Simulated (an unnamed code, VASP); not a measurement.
## One calculation of Ni, two programs

Contents of INCAR:

```
PREC     = Accurate       # precision mode
ENCUT    = 600            # plane-wave cutoff, eV
EDIFF    = 1E-6           # SCF threshold, eV
ISMEAR   = -1             # smearing method
SIGMA    = 0.1            # smearing width, eV
LREAL    = False          # projectors in reciprocal space
LASPH    = True           # aspherical terms in the spheres
NELM     = 200            # most SCF steps
ALGO     = Normal         # electronic algorithm
ISIF     = 2              # what is computed and relaxed
LWAVE    = False          # write WAVECAR
LCHARG   = False          # write CHGCAR
ISPIN    = 2              # spin polarisation
MAGMOM   = -0.839 -0.839  # initial moments
LORBIT   = 11             # projections on sites
LMAXMIX  = 4              # l up to which the mixer works
GGA      = PE             # functional
NBANDS   = 21             # bands
GGA_COMPAT= False
```

The input KPOINTS:

```
Automatic mesh
0
Gamma
  6 6 6
```

Contents of POSCAR:

```
Ni
1.0
    0.0000000000      2.5501212518      2.5501212518
    2.5501212518      0.0000000000      2.5501212518
    2.5501212518      2.5501212518      0.0000000000
Ni
2
Direct
    0.1250000000      0.1250000000      0.1250000000
    0.8750000000      0.8750000000      0.8750000000
```

Input for the unnamed code:

```yaml
crystal:
  lattice:
    - [0.0, 2.5501212518, 2.5501212518]
    - [2.5501212518, 0.0, 2.5501212518]
    - [2.5501212518, 2.5501212518, 0.0]
  atoms:
    - { symbol: Ni, position: [0.125, 0.125, 0.125], spin: -0.839 }
    - { symbol: Ni, position: [0.875, 0.875, 0.875], spin: -0.839 }
hamiltonian:
  xc: pbe
  pseudopotentials:
    kind: paw
    paw:
      Ni: "pseudopotentials/Ni.paw"
basis:
  ecutwfc: 420
  fft_grid_basis: typed
kpoints:
  mp_grid: { grid: [6, 6, 6], shift: [0, 0, 0] }
magnetization:
  spin_polarized: true
scf:
  occupations: { method: fermi_dirac, width: 0.1 }
```

Alike in both runs: task single point; functional PBE; k mesh 6 × 6 × 6; occupations fermi-dirac, width 0.1 eV; collinear spin.

|  | VASP | unnamed code |
| --- | --- | --- |
| version | VASP 6.6.1 | unnamed code |
| potentials or method | VASP PAW PBE potentials, release 64 (Ni) | plane waves (420 eV) with PAW, scalar-relativistic |
| plane-wave cutoff (eV) | 600 | 420 |
| valence electrons in the cell | 20 | 36 |

```tsv
	VASP	unnamed code	unnamed code less VASP
net moment per atom (μB)	0.76	0.78	+0.014
size of the moment on the site where the two differ most (μB)	0.77	0.82	+0.045
```

Site moments also hang on the region over which each program counts them. VASP's potentials hold 20 valence electrons a cell and the unnamed code's 36, so a difference there can come from the potentials and not from the codes.

Run times:

- unnamed code: 1.2 s of wall time on 4 threads of an Intel Xeon Platinum 8488C (Sapphire Rapids), started by `dft run input.yaml --threads 4 --pin off --max-ram 8192MiB --backend cpu --events-out ev --progress --plain --runs-dir out`.

Each run was timed once on a shared host, so it is rough. A run may also have computed things that aren't shown. The unnamed code was a development build.
